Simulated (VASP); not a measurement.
Wanted: the native input for a VASP 6.6.1 run.

- Task: relaxation of cell and atoms
- Functional: PBE
- Potentials or basis: VASP PAW PBE potentials, release 64 (Ta_pv)
- Cutoff: 500 eV
- k mesh: 6 × 6 × 4
- Occupations: gaussian, width 0.1 eV
- Spin: no spin polarisation
- Dipole correction: no
- Further INCAR settings: ALGO = Normal; EDIFF = 1e-07; IBRION = 2; EDIFFG = -0.04; NSW = 90; ISIF = 3

The structure of Ta lies in POSCAR:

```
Ta
1.0
    2.8570973200      0.0000000000      0.0000000000
    0.0000000000      3.0165905300      0.0000000000
    0.0000000000      0.0000000000      4.0673301500
Ta
1
Direct
    0.5000000000      0.0000000000      0.5000000000
```

The cell was generated, and may not be a known phase.

These files were run (other wordings do the same):

INCAR

```
SYSTEM = Ta
ALGO = Normal
EDIFF = 1E-7
EDIFFG = -0.04
ENCUT = 500
GGA = PE
GGA_COMPAT = .FALSE.
IBRION = 2
ISIF = 3
ISMEAR = 0
LASPH = .TRUE.
LCHARG = .FALSE.
LREAL = .FALSE.
LWAVE = .FALSE.
NELM = 120
NELMIN = 4
NSW = 90
PREC = Accurate
SIGMA = 0.1
```

KPOINTS

```
k-points
0
G
  6 6 4
  0 0 0
```

Potentials or basis: VASP PAW PBE potentials, release 64 (Ta_pv).

Run with:

```console
$ cat potpaw_PBE.64/Ta_pv/POTCAR > POTCAR
$ mpirun -np 1 vasp_std > vasp.out
```

Results of the run:

```yaml
Relaxed_volume: 20.88 Å³/atom
Relaxed_cell: a = 2.728 Å, b = 2.729 Å, c = 2.804 Å, α = 90.00°, β = 90.00°, γ = 90.00°
Space_group_after_relaxing_to_0.1_Å: Pm-3m (No. 221)
Pressure_after_relaxing: 0.0 GPa
Band_gap_on_the_k_mesh: zero (an odd number of electrons rules out a gap without spin polarisation)
```

Caveat: the k points lie up to 0.56 Å⁻¹ apart in the final cell, too coarse for converged energies and pressures of a metal; the volume moved by over 15 % at a fixed basis, so the end points are rough; spin-orbit coupling is left out, which moves the levels of the heavy elements.

It took 120 s on 1 thread of Intel(R) Xeon(R) Processor (Emerald Rapids), on a shared host, peak memory 0.17 GiB.
